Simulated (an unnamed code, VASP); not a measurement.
AlFe3 in VASP and in the unnamed code

```
CELL_PARAMETERS angstrom
0.00000 2.88714 2.88714
2.88714 0.00000 2.88714
2.88714 2.88714 0.00000
ATOMIC_POSITIONS crystal
Fe 0.75000 0.75000 0.75000
Fe 0.25000 0.25000 0.25000
Fe 0.50000 0.50000 0.50000
Al 0.00000 0.00000 0.00000
```

Alike in both runs: task single point; functional PBEsol; k mesh 8 × 8 × 8; occupations fermi-dirac, width 0.05 eV; collinear spin.

|  | VASP | unnamed code |
| --- | --- | --- |
| version | VASP 6.6.1 | unnamed code |
| potentials or method | VASP PAW PBE potentials, release 64 (Fe, Al) | unnamed-code PAW |
| plane-wave cutoff (eV) | 520 | 420 |
| valence electrons in the cell | 27 | 51 |

The unnamed code gave:

```
gap on the k mesh at the Fermi level (eV)                     : none
pressure (GPa)                                                : -9.9
net moment per atom (μB)                                      : 1.51
size of the moment on the site where the two differ most (μB) : 2.42
```

**Question.** Estimate VASP's values.

**Answer.** gap on the k mesh at the Fermi level (eV): none; pressure (GPa): -9.7; net moment per atom (μB): 1.51; size of the moment on the site where the two differ most (μB): 2.38.

VASP's potentials were made for PBE, not for PBEsol. Site moments also hang on the region over which each program counts them. A gap of «none» marks a metal or a gap that the smearing closes. VASP's potentials hold 27 valence electrons a cell and the unnamed code's 51, so a difference there can come from the potentials and not from the codes.

Cost of the runs:

|  | VASP | unnamed code |
| --- | --- | --- |
| wall time | not given | 4.2 s |
| run on | 1 core | 2 threads |
| processor | Intel Xeon 6975P-C (Granite Rapids) | AMD EPYC 7R13 (Zen 3) |
| launch command | `mpirun -np 1 vasp_std > vasp.out` | `dft run input.yaml --threads 2 --pin off --max-ram 5632MiB --backend cpu --events-out ev --progress --plain --runs-dir out` |

Each time is that of a single run on a host shared with other jobs, which can slow it. A run may also have computed things that aren't shown. The unnamed code was a development build. These times show the scale of the cost.
